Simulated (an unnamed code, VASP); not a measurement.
# Two plane-wave programs on CaS2

```
Ca S
1.0
     2.44108   -3.58219    0.35730
     2.44108    3.58219    0.35730
    -0.55414    0.00000    3.81592
Ca S
1 2
Direct
  0.50000 0.50000 0.50000
  0.00000 0.50000 0.00000
  0.50000 0.00000 0.00000
```

Alike in both runs: functional PBE; k mesh 6 × 6 × 4; occupations gaussian, width 0.1 eV; no spin polarisation.

The unnamed code relaxed the structure, and its values are those at the end. VASP's run is a single point on that final structure, the one shown.

|  | VASP | unnamed code |
| --- | --- | --- |
| version | VASP 6.6.1 | unnamed code |
| potentials or method | VASP PAW PBE potentials, release 64 (Ca_sv, S), cutoff 520 eV | scalar-relativistic, plane waves, PAW |
| valence electrons in the cell | 22 | 22 |

|  | VASP | unnamed code | unnamed code less VASP |
| --- | --- | --- | --- |
| gap on the k mesh at the Fermi level (eV) | none | none | - |
| pressure (GPa) | 0.1 | 0.1 | -0.07 |

A gap of «none» marks a metal or a gap that the smearing closes.

The k mesh is coarse, so the values compare programs but aren't converged.

Cost of the runs:

- unnamed code: 45 s of wall time on 1 thread of an Arm Neoverse V1, started by `dft run input.yaml --threads 1 --pin off --max-ram 2560MiB --backend cpu --events-out ev --progress --plain --runs-dir out`.

Each time is that of a single run on a host shared with other jobs, which can slow it. The unnamed code's time covers its whole relaxation, of 18 steps. The unnamed code was a development build.
